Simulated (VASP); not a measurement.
Set up this calculation in VASP 6.6.1, as the native input.

| Quantity | Value |
| --- | --- |
| Task | single point |
| Functional | PBE |
| Potentials or basis | VASP PAW PBE potentials, release 64 (Hf_pv, Sn_d, O) |
| Cutoff | 600 eV |
| k mesh | 4 × 4 × 4 |
| Occupations | gaussian, width 0.1 eV |
| Spin | no spin polarisation |
| Dipole correction | no |
| Further INCAR settings | ALGO = Normal; EDIFF = 1e-06; NBANDS = 62 |

The structure of HfSn3O8 lies in POSCAR:

```
HfSn3O8
1.0
    3.9685914474      0.0000000000      0.0000000000
   -1.6353593588      5.8999780937      0.0000000000
   -0.1646187845     -3.1245206351      7.3846513204
Hf Sn O
1 3 8
Direct
    0.8976410808      0.0051012731      0.9462362230
    0.6060180149      0.4981787004      0.5573340076
    0.6122445175      0.5036754285      0.0554964903
    0.8846227071      0.9904816500      0.4411696768
    0.4510250190      0.1147211352      0.9905018100
    0.8645337695      0.8939998603      0.6707762616
    0.8709043227      0.8945750363      0.1656177339
    0.4355168154      0.0982522098      0.4855758226
    0.6272501217      0.6036882855      0.3318560085
    0.0636215199      0.3985568106      0.0124293731
    0.0550917431      0.3923216880      0.5108575410
    0.6315303684      0.6064479222      0.8321490517
```

The input as run:

INCAR

```
PREC = Accurate
ENCUT = 600
EDIFF = 1E-6
ISMEAR = 0
SIGMA = 0.1
LREAL = F
LASPH = T
NELM = 120
ALGO = Normal
ISIF = 2
LWAVE = F
LCHARG = F
GGA = PE
NBANDS = 62
GGA_COMPAT = F
```

KPOINTS

```
Automatic mesh
0
Gamma
  4 4 4
```

Potentials or basis: VASP PAW PBE potentials, release 64 (Hf_pv, Sn_d, O).

Run with:

```sh
$ cat potpaw_PBE.64/Hf_pv/POTCAR potpaw_PBE.64/Sn_d/POTCAR potpaw_PBE.64/O/POTCAR > POTCAR
$ mpirun -np 1 vasp_std > vasp.out
```

Results of the run:

- Pressure: -3.3 GPa
- Largest force: 0.603 eV/Å
- Band gap on the k mesh: 1.81 eV (least direct gap 1.97 eV)

Caveat: the cell stands under tension; spin-orbit coupling is left out, which moves the levels of the heavy elements.

Wall time 9.9 min on 1 thread of Intel Xeon 8481C (shared host), peak memory 0.56 GiB.
